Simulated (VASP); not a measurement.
Wanted: the native input for a VASP 6.6.1 run.

```yaml
Task: single point
Functional: PBE
Potentials_or_basis: VASP PAW PBE potentials, release 64 (As, Sb)
Cutoff: 400 eV
k_mesh: 9 × 9 × 1, shifted
Occupations: fermi-dirac, width 0.02 eV
Spin: no spin polarisation
Dipole_correction: yes
Further_INCAR_settings: ALGO = Normal; EDIFF = 1e-06; NBANDS = 12; NELMDL = -8
```

The structure of SbAs lies in POSCAR:

```
SbAs
1.0
    3.9082840806      0.0000000000      0.0000000000
    0.0000000000      3.9082840806      0.0000000000
    0.0000000000      0.0000000000     16.0000000000
As Sb
1 1
Direct
    0.0000000000      0.0000000000      0.5000000000
    0.5000000000      0.5000000000      0.5000000000
```

One way to write it, as run:

INCAR

```
ALGO     = Normal         # electronic algorithm
DIPOL    = 0.5 0.5 0.500
EDIFF    = 1E-6           # SCF threshold, eV
ENCUT    = 400            # plane-wave cutoff, eV
GGA      = PE             # functional
GGA_COMPAT= False        
IDIPOL   = 3            
ISIF     = 2              # what is computed and relaxed
ISMEAR   = -1             # smearing method
LASPH    = True           # aspherical terms in the spheres
LCHARG   = False          # write CHGCAR
LDIPOL   = True         
LREAL    = False          # projectors in reciprocal space
LWAVE    = False          # write WAVECAR
NBANDS   = 12             # bands
NELM     = 120            # most SCF steps
NELMDL   = -8           
PREC     = Accurate       # precision mode
SIGMA    = 0.02           # smearing width, eV
```

KPOINTS

```
Automatic mesh
0
Gamma
  9 9 1
  0.5 0.5 0
```

Potentials or basis: VASP PAW PBE potentials, release 64 (As, Sb).

Launch:

```bash
$ cat potpaw_PBE.64/As/POTCAR potpaw_PBE.64/Sb/POTCAR > POTCAR
$ mpirun -np 1 vasp_std > vasp.out
```

Results of the run:

```
Band gap on the k mesh : zero (bands 5 and 6 overlap by 0.92 eV)
```

Caveat: spin-orbit coupling is left out, which moves the levels of the heavy elements.

Wall time 56 s on 1 thread of Intel Xeon 8481C (shared host), peak memory 0.28 GiB.
